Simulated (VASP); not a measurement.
# CrTeSe in VASP: a series of runs

CrTeSe is run at these levels: PBE, r2SCAN; tasks: single point.

Program: VASP 6.6.1. These are calculated values, not measurements. Logs are shortened: lines on timing, memory, paths and dates and some standing lists are left out, and cuts for length are marked.

## (1) The cell of the first run

The cell holds a slab with vacuum, 3 atoms: a = 3.217 Å, b = 3.217 Å, c = 30.753 Å, α = 90.00°, β = 90.00°, γ = 120.00°.

## (2) Single point, PBE (strain -4.0%)

INCAR reads:

```
PREC     = Accurate       # precision mode
ENCUT    = 520            # plane-wave cutoff, eV
EDIFF    = 1E-6           # SCF threshold, eV
ISMEAR   = -1             # smearing method
SIGMA    = 0.02           # smearing width, eV
LREAL    = False          # projectors in reciprocal space
LASPH    = True           # aspherical terms in the spheres
NELM     = 80             # most SCF steps
ALGO     = Normal         # electronic algorithm
ISIF     = 2              # what is computed and relaxed
LWAVE    = False          # write WAVECAR
LCHARG   = False          # write CHGCAR
LDIPOL   = True         
IDIPOL   = 3            
DIPOL    = 0.5 0.5 0.293
GGA      = PE             # functional
NBANDS   = 19             # bands
```

KPOINTS reads:

```
regular mesh
0
Gamma
  12 12 1
```

POSCAR reads:

```
CrTeSe
1.0
    3.2174760510      0.0000000000      0.0000000000
   -1.6087380255      2.7864159962      0.0000000000
    0.0000000000      0.0000000000     30.7528300408
Cr Se Te
1 1 1
Direct
    0.3333333333      0.6666666667      0.2956279289
    0.6666666667      0.3333333333      0.3451727981
    0.6666666667      0.3333333333      0.2371672507
```

Potentials or basis: VASP PAW PBE potentials, release 64 (Cr_pv, Se, Te).

Command:

```sh
> cat potpaw_PBE.64/Cr_pv/POTCAR potpaw_PBE.64/Se/POTCAR potpaw_PBE.64/Te/POTCAR > POTCAR
> mpirun -np 1 vasp_std > vasp.out
```

OUTCAR:

```text
PREC = Accurate
   ENCUT = 520
   EDIFF = 1E-6
   ISMEAR = -1
   LREAL = False
   LASPH = True
   NELM = 80
   ISIF = 2
   GGA = PE

 ion  position               nearest neighbor table
   1  0.333  0.667  0.296-   2 2.40   2 2.40   2 2.40   3 2.59   3 2.59   3 2.59
   2  0.667  0.333  0.345-   1 2.40   1 2.40   1 2.40
   3  0.667  0.333  0.237-   1 2.59   1 2.59   1 2.59

  LATTYP: Found a hexagonal cell.
 ALAT       =     3.2174760510
 C/A-ratio  =     9.5580602787

  Lattice vectors:

 A1 = (   3.2174760510,   0.0000000000,   0.0000000000)
 A2 = (  -1.6087380255,   2.7864159962,   0.0000000000)
 A3 = (   0.0000000000,   0.0000000000,  30.7528300408)

Analysis of symmetry for initial positions (statically):
=====================================================================
 Subroutine PRICEL returns:
 Original cell was already a primitive cell.

 Routine SETGRP: Setting up the symmetry group for a
 hexagonal supercell.

 Subroutine GETGRP returns: Found  6 space group operations
 (whereof  6 operations were pure point group operations)
 out of a pool of 24 trial point group operations.

The static configuration has the point symmetry C_3v.

Analysis of symmetry for dynamics (positions and initial velocities):
=====================================================================
 Subroutine PRICEL returns:
 Original cell was already a primitive cell.

 Routine SETGRP: Setting up the symmetry group for a
 hexagonal supercell.

 Subroutine GETGRP returns: Found  6 space group operations
 (whereof  6 operations were pure point group operations)
 out of a pool of 24 trial point group operations.

The dynamic configuration has the point symmetry C_3v.

 Subroutine INISYM returns: Found  6 space group operations
 (whereof  6 operations are pure point group operations),
 and found     1 'primitive' translations

----------------------------------------------------------------------------------------

                                     Primitive cell

  volume of cell :     275.7061

  direct lattice vectors                    reciprocal lattice vectors
     3.217476051  0.000000000  0.000000000     0.310802624  0.179441979  0.000000000
    -1.608738025  2.786415996  0.000000000     0.000000000  0.358883958  0.000000000
     0.000000000  0.000000000 30.752830041     0.000000000  0.000000000  0.032517333

  length of vectors
[... 79 lines left out ...]
   LREAL  =      F    real-space projection
   EDIFFG = 0.1E-04   stopping-criterion for IOM
   NSW    =      0    number of steps for IOM
   IBRION =     -1    ionic relax: 0-MD 1-quasi-New 2-CG
   NFREE  =      0    steps in history (QN), initial steepest desc. (CG)
   ISIF   =      2    stress and relaxation
   ISYM   =      2    0-nonsym 1-usesym 2-fastsym
   POTIM  = 0.5000    time-step for ionic-motion
   TEBEG  =    0.0;   TEEND  =   0.0 temperature during run
   PSTRESS=    0.0 pullay stress
   NELECT =      24.0000    total number of electrons
   NUPDOWN=      -1.0000    fix difference up-down
   EMIN   =  10.00;   EMAX   =-10.00  energy-range for DOS
   EFERMI =   0.00;   METHOD = LEGACY
   ISMEAR =    -1;   SIGMA  =   0.02  broadening in eV -4-tet -1-fermi 0-gaus
   EFERMI_NEDOS =   21; number of points for ismear=-14 and -15
   IALGO  =     38    algorithm
   IMIX   =      4    mixing-type and parameters
     AMIX     =   0.40;   BMIX     =  1.00
     AMIX_MAG =   1.60;   BMIX_MAG =  1.00
  volume/ion in A,a.u.               =      91.90       620.19
  Fermi-wavevector in a.u.,A,eV,Ry     =   0.725543  1.371077  7.162278  0.526413
  Thomas-Fermi vector in A             =   1.816291
   LORBIT       =      0    0 simple, 1 ext, 2 COOP (PROOUT), +10 PAW based schemes
   GGA     = PE    functional components
   LHFCALC =     F    Hartree Fock is set to
   AEXX    =    0.0000 exact exchange contribution
   IVDW    =     0    specifies the selected vdW correction
   LEPSILON=     F    determine dielectric tensor
   LRPA    =     F    only Hartree local field effects (RPA)
 non-spin polarized calculation
  energy-cutoff  :      520.00
  volume of cell :      275.71
 maximum number of plane-waves:      7512
 NGX is ok and might be reduce to    24
   NGX = 11   NGY = 11   NGZ =115

 number of electron      24.0000009 magnetization

 dipolmoment           0.000000      0.000000      0.042629 electrons x Angstroem

 Free energy of the ion-electron system (eV)
  ---------------------------------------------------
  ext. energy  EPLUGINS =         0.00000000
  ---------------------------------------------------
  free energy    TOTEN  =       -16.80258581 eV

  energy without entropy =      -16.80258581  energy(sigma->0) =      -16.80258581

 E-fermi :  -1.8386     XC(G=0):  -2.7111

 val. band max:       -2.2484991717   @ k =   0.3333   0.3333   0.0000
 cond. band min:      -1.4062451281   @ k =   0.3333   0.3333   0.0000
 fundamental gap:      0.8422540436
 Fermi energy:        -1.8386049284

 k-point     1 :       0.0000    0.0000    0.0000
  band No.  band energies     occupation
      1     -45.0622      2.00000
      2     -44.9199      2.00000
      3     -44.9199      2.00000
      4     -16.6371      2.00000
      5     -15.5690      2.00000
      6      -7.8919      2.00000
[... 395 lines left out ...]
      6      -7.2948      2.00000
[... 11 lines left out ...]
     18       3.0179      0.00000
     19       5.5914      0.00000

------------------------ aborting loop because EDIFF is reached ----------------------------------------

 vacuum level on the upper side and lower side of the slab       (xc-potential included)         0.417        -0.429

  FORCE on cell =-STRESS in cart. coord.  units (eV):
  Direction    XX          YY          ZZ          XY          YZ          ZX
  --------------------------------------------------------------------------------------
  -------------------------------------------------------------------------------------
  Total        3.3199707      3.3199707      1.0038324     -0.0000000      0.0000000     -0.0000000
  in kB       19.2929421     19.2929421      5.8334493     -0.0000000      0.0000000     -0.0000000
  external PRESSURE =      14.8064445 kB  Pullay stress =       0.0000000 kB

 VOLUME and BASIS-vectors are now :
 -----------------------------------------------------------------------------
  energy-cutoff  :      520.00
  volume of cell :      275.71
      direct lattice vectors                 reciprocal lattice vectors
     3.217476051  0.000000000  0.000000000     0.310802624  0.179441979  0.000000000
    -1.608738025  2.786415996  0.000000000     0.000000000  0.358883958  0.000000000
     0.000000000  0.000000000 30.752830041     0.000000000  0.000000000  0.032517333

 POSITION                                       TOTAL-FORCE (eV/Angst)
 -----------------------------------------------------------------------------------
     -0.00000      1.85761      9.09140        -0.000000      0.000000     -0.041233
      1.60874      0.92881     10.61504        -0.000000      0.000000      0.326801
      1.60874      0.92881      7.29356         0.000000      0.000000     -0.285567
 -----------------------------------------------------------------------------------
    total drift:                                0.000001     -0.000000     -0.000125

  FREE ENERGIE OF THE ION-ELECTRON SYSTEM (eV)
  ---------------------------------------------------
  free  energy   TOTEN  =       -16.8025858078 eV

  energy  without entropy=      -16.8025858077  energy(sigma->0) =      -16.80258581

 vacuum level on the upper side and lower side of the slab         3.105         2.244
```

It took 73 s on 1 thread of Intel Xeon 6975P-C (Granite Rapids), shared host; peak memory 0.44 GiB.

Results:

- Free energy: -16.8026 eV
- Largest force: 0.327 eV/Å
- Band gap on the k mesh: 0.84 eV, direct

Forces in eV/Å, atoms in the order of the input:
```
Cr   0.000  0.000 -0.041
Se   0.000  0.000  0.327
Te   0.000  0.000 -0.286
```

Caveat: the cell differs from its parent crystal (strain -4.0%); spin-orbit coupling is left out, which moves the levels of the heavy elements.

## (3) Single point, PBE (strain -1.0%)

INCAR reads:

```
SYSTEM = CrTeSe
PREC = Accurate
ENCUT = 520
EDIFF = 1E-6
ISMEAR = -1
SIGMA = 0.02
LREAL = .FALSE.
LASPH = .TRUE.
NELM = 60
ALGO = Normal
ISIF = 2
LWAVE = .FALSE.
LCHARG = .TRUE.
LDIPOL = .TRUE.
IDIPOL = 3
DIPOL = 0.5 0.5 0.293
GGA = PE
LELF = .TRUE.
LVHAR = .TRUE.
LVACPOTAV = .TRUE.
NBANDS = 19
```

KPOINTS reads:

```
Automatic mesh
0
G
  12 12 1
  0 0 0
```

POSCAR reads:

```
CrTeSe
1.0
    3.3180221776      0.0000000000      0.0000000000
   -1.6590110888      2.8734914961      0.0000000000
    0.0000000000      0.0000000000     30.7528300408
Cr Se Te
1 1 1
Direct
    0.3333333333      0.6666666667      0.2955225744
    0.6666666667      0.3333333333      0.3441723025
    0.6666666667      0.3333333333      0.2382731008
```

Potentials or basis: VASP PAW PBE potentials, release 64 (Cr_pv, Se, Te).

Command:

```sh
> cat potpaw_PBE.64/Cr_pv/POTCAR potpaw_PBE.64/Se/POTCAR potpaw_PBE.64/Te/POTCAR > POTCAR
> mpirun -np 1 vasp_std > vasp.out
```

OUTCAR:

```text
SYSTEM = CrTeSe
   PREC = Accurate
   ENCUT = 520
   EDIFF = 1E-6
   ISMEAR = -1
   LREAL = .FALSE.
   LASPH = .TRUE.
   NELM = 60
   ISIF = 2
   GGA = PE

 ion  position               nearest neighbor table
   1  0.333  0.667  0.296-   2 2.43   2 2.43   2 2.43   3 2.60   3 2.60   3 2.60
   2  0.667  0.333  0.344-   1 2.43   1 2.43   1 2.43
   3  0.667  0.333  0.238-   1 2.60   1 2.60   1 2.60

  LATTYP: Found a hexagonal cell.
 ALAT       =     3.3180221776
 C/A-ratio  =     9.2684220884

  Lattice vectors:

 A1 = (   3.3180221776,   0.0000000000,   0.0000000000)
[... 604 lines left out ...]
  --------------------------------------------------------------------------------------
  -------------------------------------------------------------------------------------
  Total        0.9734742      0.9734742      0.9234538      0.0000000     -0.0000000      0.0000000
  in kB        5.3193768      5.3193768      5.0460491      0.0000000     -0.0000000      0.0000000
  external PRESSURE =       5.2282676 kB  Pullay stress =       0.0000000 kB

 VOLUME and BASIS-vectors are now :
 -----------------------------------------------------------------------------
  energy-cutoff  :      520.00
  volume of cell :      293.21
      direct lattice vectors                 reciprocal lattice vectors
     3.318022178  0.000000000  0.000000000     0.301384363  0.174004343  0.000000000
    -1.659011089  2.873491496  0.000000000     0.000000000  0.348008686  0.000000000
     0.000000000  0.000000000 30.752830041     0.000000000  0.000000000  0.032517333

 POSITION                                       TOTAL-FORCE (eV/Angst)
 -----------------------------------------------------------------------------------
     -0.00000      1.91566      9.08816        -0.000000      0.000000     -0.015950
      1.65901      0.95783     10.58427         0.000000     -0.000000      0.294368
      1.65901      0.95783      7.32757         0.000000     -0.000000     -0.278418
 -----------------------------------------------------------------------------------
    total drift:                                0.000000     -0.000000     -0.000975

  FREE ENERGIE OF THE ION-ELECTRON SYSTEM (eV)
  ---------------------------------------------------
  free  energy   TOTEN  =       -16.9147040618 eV

  energy  without entropy=      -16.9147040597  energy(sigma->0) =      -16.91470406

 vacuum level on the upper side and lower side of the slab         2.942         2.140
```

stdout:

```text
POSCAR found type information on POSCAR CrSeTe
 POSCAR found :  3 types and       3 ions
 scaLAPACK will be used
 LDA part: xc-table for (Slater+PW92), standard interpolation
 POSCAR, INCAR and KPOINTS ok, starting setup
 FFT: planning ... GRIDC
 FFT: planning ... GRID_SOFT
 FFT: planning ... GRID
 WAVECAR not read
 entering main loop
 -----------------------------------------------------------------------------
|                                                                             |
|           W    W    AA    RRRRR   N    N  II  N    N   GGGG   !!!           |
|           W    W   A  A   R    R  NN   N  II  NN   N  G    G  !!!           |
|           W    W  A    A  R    R  N N  N  II  N N  N  G       !!!           |
|           W WW W  AAAAAA  RRRRR   N  N N  II  N  N N  G  GGG   !            |
|           WW  WW  A    A  R   R   N   NN  II  N   NN  G    G                |
|           W    W  A    A  R    R  N    N  II  N    N   GGGG   !!!           |
|                                                                             |
|     Did not find any points to average over, which means that no vacuum     |
|     field-free region was found. Please increase the size of  your cell     |
|     in the dimension of the dipole correction to obtain accurate            |
|     workfunction values.                                                    |
|                                                                             |
 -----------------------------------------------------------------------------
```

It took 1.9 min on 1 thread of Intel Xeon 6975P-C (Granite Rapids), shared host; peak memory 0.53 GiB.

Results:

```
Free energy            : -16.9147 eV
Largest force          : 0.294 eV/Å
Band gap on the k mesh : 0.67 eV, indirect (least direct gap 0.68 eV)
```

Forces on the atoms (eV/Å):
```
Cr   0.000  0.000 -0.016
Se   0.000  0.000  0.294
Te   0.000  0.000 -0.278
```

Caveat: the cell differs from its parent crystal (strain -1.0%); spin-orbit coupling is left out, which moves the levels of the heavy elements.

## (4) Single point, PBE

This run uses another cell than the first one, of 99.72 Å³/atom, 1.085 times its volume.

INCAR reads:

```
ALGO = Normal
DIPOL = 0.5 0.5 0.293
EDIFF = 1E-7
ENCUT = 520
GGA = PE
IDIPOL = 3
ISIF = 2
ISMEAR = -1
LASPH = T
LCHARG = T
LDIPOL = T
LELF = T
LREAL = F
LVACPOTAV = T
LVHAR = T
LWAVE = F
NBANDS = 19
NELM = 60
PREC = Accurate
SIGMA = 0.02
```

KPOINTS reads:

```
k-points
0
Gamma
  12 12 1
```

POSCAR reads:

```
CrTeSe
1.0
    3.3515375531      0.0000000000      0.0000000000
   -1.6757687765      2.9025166627      0.0000000000
    0.0000000000      0.0000000000     30.7528300408
Cr Se Te
1 1 1
Direct
    0.3333333333      0.6666666667      0.2954920676
    0.6666666667      0.3333333333      0.3438641267
    0.6666666667      0.3333333333      0.2386117834
```

Potentials or basis: VASP PAW PBE potentials, release 64 (Cr_pv, Se, Te).

Command:

```sh
> cat potpaw_PBE.64/Cr_pv/POTCAR potpaw_PBE.64/Se/POTCAR potpaw_PBE.64/Te/POTCAR > POTCAR
> mpirun -np 1 vasp_std > vasp.out
```

OUTCAR:

```text
EDIFF = 1E-7
   ENCUT = 520
   GGA = PE
   ISIF = 2
   ISMEAR = -1
   LASPH = T
   LREAL = F
   NELM = 60
   PREC = Accurate

 ion  position               nearest neighbor table
   1  0.333  0.667  0.295-   2 2.44   2 2.44   2 2.44   3 2.61   3 2.61   3 2.61
   2  0.667  0.333  0.344-   1 2.44   1 2.44   1 2.44   3 3.24
   3  0.667  0.333  0.239-   1 2.61   1 2.61   1 2.61   2 3.24

  LATTYP: Found a hexagonal cell.
 ALAT       =     3.3515375531
 C/A-ratio  =     9.1757378676

[... 606 lines left out ...]
  Direction    XX          YY          ZZ          XY          YZ          ZX
  --------------------------------------------------------------------------------------
  -------------------------------------------------------------------------------------
  Total        0.2622628      0.2622628      0.8936749      0.0000000      0.0000000     -0.0000000
  in kB        1.4045702      1.4045702      4.7861493      0.0000000      0.0000000     -0.0000000
  external PRESSURE =       2.5317632 kB  Pullay stress =       0.0000000 kB

 VOLUME and BASIS-vectors are now :
 -----------------------------------------------------------------------------
  energy-cutoff  :      520.00
  volume of cell :      299.16
      direct lattice vectors                 reciprocal lattice vectors
     3.351537553  0.000000000  0.000000000     0.298370519  0.172264300  0.000000000
    -1.675768777  2.902516663  0.000000000     0.000000000  0.344528599  0.000000000
     0.000000000  0.000000000 30.752830041     0.000000000  0.000000000  0.032517333

 POSITION                                       TOTAL-FORCE (eV/Angst)
 -----------------------------------------------------------------------------------
     -0.00000      1.93501      9.08722         0.000000     -0.000000     -0.007023
      1.67577      0.96751     10.57480        -0.000000      0.000000      0.282398
      1.67577      0.96751      7.33799        -0.000000      0.000000     -0.275375
 -----------------------------------------------------------------------------------
    total drift:                                0.000000     -0.000000     -0.000805

  FREE ENERGIE OF THE ION-ELECTRON SYSTEM (eV)
  ---------------------------------------------------
  free  energy   TOTEN  =       -16.9216269602 eV

  energy  without entropy=      -16.9216269349  energy(sigma->0) =      -16.92162695

 vacuum level on the upper side and lower side of the slab         2.889         2.106
```

Run time: 2.1 min. Hardware: 1 thread of Intel Xeon 6975P-C (Granite Rapids), shared host; peak memory 0.51 GiB.

What came out:

```
Free energy            : -16.9216 eV
Largest force          : 0.282 eV/Å
Band gap on the k mesh : 0.56 eV, indirect (least direct gap 0.64 eV)
```

Forces in eV/Å, atoms in the order of the input:
```
Cr   0.000  0.000 -0.007
Se   0.000  0.000  0.282
Te   0.000  0.000 -0.275
```

Levels at points of the mesh, in eV from the valence-band top:
```csv
k point,band 8,band 9,band 10,band 11,band 12,band 13,band 14,band 15,band 16,band 17
"(0.00, 0.00, 0.00)",-1.69,-1.69,-0.71,-0.71,0.00,2.61,2.61,3.54,3.54,3.98
"(0.50, 0.00, 0.00)",-3.41,-2.14,-1.43,-0.62,-0.61,0.82,0.98,2.63,3.02,4.02
```

Caveat: spin-orbit coupling is left out, which moves the levels of the heavy elements. Spin polarisation is off, so any magnetic state and its effect on volume and gap are missing.

[end of part 1 of 2]
